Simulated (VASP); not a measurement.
Crystal: MgCd3Te4.

```
Mg Cd Te
1.0
     4.31514    0.00000    0.00000
     0.00000    4.31514    0.00000
     0.00000    0.00000   12.20505
Mg Cd Te
1 3 4
Direct
  0.50000 0.50000 0.00000
  0.00000 0.00000 0.75000
  0.00000 0.00000 0.25000
  0.50000 0.50000 0.50000
  0.50000 0.00000 0.87500
  0.00000 0.50000 0.12500
  0.50000 0.00000 0.37500
  0.00000 0.50000 0.62500
```

| Quantity | Value |
| --- | --- |
| Program | VASP 6.6.1 |
| Task | relaxation of cell and atoms |
| Functional | PBE |
| Potentials or basis | VASP PAW PBE potentials, release 64 (Mg, Cd, Te) |
| Cutoff | 600 eV |
| k mesh | 4 × 4 × 2 |
| Occupations | gaussian, width 0.1 eV |
| Spin | no spin polarisation |

At the start: pressure 14.2 GPa; volume 28.41 Å³/atom.

How do energy, volume and symmetry change on relaxing?

Over 9 steps the energy falls by 270.6 meV/atom and the volume is 35.90 Å³/atom (+26.4 %); space group P-4m2 (No. 115, to 0.1 Å) before and after.

The path:
| step | energy change (eV) | largest force (eV/Å) | pressure (GPa) | volume (Å³) |
| --- | --- | --- | --- | --- |
| 1 | 0.0000 | 0.7123 | 14.21 | 227.26 |
| 2 | -1.8202 | 0.0716 | -2.97 | 320.60 |
| 3 | -2.1578 | 0.1102 | 0.11 | 286.62 |
| 4 | -2.1582 | 0.1042 | -0.04 | 287.91 |
| 5 | -2.1598 | 0.0845 | -0.04 | 287.83 |
| 6 | -2.1631 | 0.0532 | -0.02 | 287.58 |
| 7 | -2.1629 | 0.0921 | 0.01 | 287.07 |
| 8 | -2.1641 | 0.0544 | -0.01 | 287.33 |
| 9 | -2.1650 | 0.0353 | 0.01 | 287.17 |

Final structure:
```
Mg Cd Te
1.0
     4.68921    0.00000    0.00000
     0.00000    4.68921    0.00000
     0.00000    0.00000   13.05982
Mg Cd Te
1 3 4
Cartesian
  2.3446 2.3446 0.0000
  4.6892 0.0000 9.8202
  0.0000 0.0000 3.2396
  2.3446 2.3446 6.5299
  2.3446 0.0000 11.4862
  4.6892 2.3446 1.5736
  2.3446 0.0000 4.8898
  4.6892 2.3446 8.1701
```

Caveat: the volume moved by over 15 % at a fixed basis, so the end points are rough.

Timing: the PBE cell relaxation behind this (8 atoms in its input) took 24 min on one MPI rank of virtual AMD Turin. Command: `mpirun -np 1 vasp_std > vasp.out`. The host was shared with other jobs, which can slow a run.
